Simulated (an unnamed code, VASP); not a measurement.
## BaTiO3 in VASP and in the unnamed code

INCAR

```
SYSTEM = BaTiO3
ALGO = Normal ; EDIFF = 1E-6
ENCUT = 1340 ; GGA = PE
GGA_COMPAT = .False. ; ISIF = 2
ISMEAR = 0 ; LASPH = .True.
LCHARG = .False. ; LREAL = .False.
LWAVE = .False. ; NBANDS = 28
NELM = 120 ; PREC = Accurate
SIGMA = 0.05
```

The input KPOINTS:

```
k-points
0
Gamma
  8 8 8
  0 0 0
```

Contents of POSCAR:

```
BaTiO3
1.0
    4.0192501416      0.0000000000      0.0000000000
    0.0000000000      4.0192501416      0.0000000000
    0.0000000000      0.0000000000      4.0192501416
Ba Ti O
1 1 3
Direct
    0.5000000000      0.4912034987      0.4912034987
    0.0000000000      0.0000000000      0.0000000000
    0.5000000000      0.0000000000      0.0000000000
    0.0000000000      0.5000000000      0.0000000000
    0.0000000000      0.0000000000      0.5000000000
```

Input for the unnamed code:

```yaml
crystal:
  lattice:
    - [4.0192501416, 0.0, 0.0]
    - [0.0, 4.0192501416, 0.0]
    - [0.0, 0.0, 4.0192501416]
  atoms:
    - { symbol: Ba, position: [0.5, 0.4912034987, 0.4912034987] }
    - { symbol: Ti, position: [0.0, 0.0, 0.0] }
    - { symbol: O, position: [0.5, 0.0, 0.0] }
    - { symbol: O, position: [0.0, 0.5, 0.0] }
    - { symbol: O, position: [0.0, 0.0, 0.5] }
basis:
  ecutwfc: 420
kpoints:
  mp_grid: { grid: [8, 8, 8] }
hamiltonian:
  xc: pbe
scf:
  occupations: { method: gaussian, width: 0.05 }
output:
  forces: true
  stress: true
  eigenvalues: true
```

Alike in both runs: task single point; functional PBE; k mesh 8 × 8 × 8; occupations gaussian, width 0.05 eV; no spin polarisation.

|  | VASP | unnamed code |
| --- | --- | --- |
| version | VASP 6.6.1 | unnamed code |
| potentials or method | VASP PAW PBE potentials, release 64 (Ba_sv, Ti_sv, O_h) | scalar-relativistic, plane waves, PAW |
| plane-wave cutoff (eV) | 1340 | 420 |
| valence electrons in the cell | 40 | 40 |

```tsv
	VASP	unnamed code	unnamed code less VASP
gap on the k mesh at the Fermi level (eV)	1.72	1.78	+0.060
least direct gap on the mesh (eV)	1.88	1.90	+0.024
pressure (GPa)	1.6	0.1	-1.56
traceless stress, the component that is largest in VASP (GPa)	0.07	0.07	-0.006
rms of the force components (eV/Å)	0.095	0.086	-0.0082
```

Atom by atom the forces differ by 0.010 eV/Å (rms over components).

Neither program's run includes spin-orbit coupling.

Time and hardware:

|  | VASP | unnamed code |
| --- | --- | --- |
| wall time | not given | 19 s |
| run on | 1 core | 1 thread |
| processor | Intel Xeon Platinum 8488C (Sapphire Rapids) | Arm Neoverse V2 |
| launch command | `mpirun -np 1 vasp_std > vasp.out` | `dft run input.yaml --threads 1 --pin off --max-ram 2560MiB --backend cpu --events-out ev --progress --plain --runs-dir out` |

Each time is that of a single run on a shared host, so it is rough. A time includes anything else that the run computed. The unnamed code was a development build. These times show the scale of the cost.
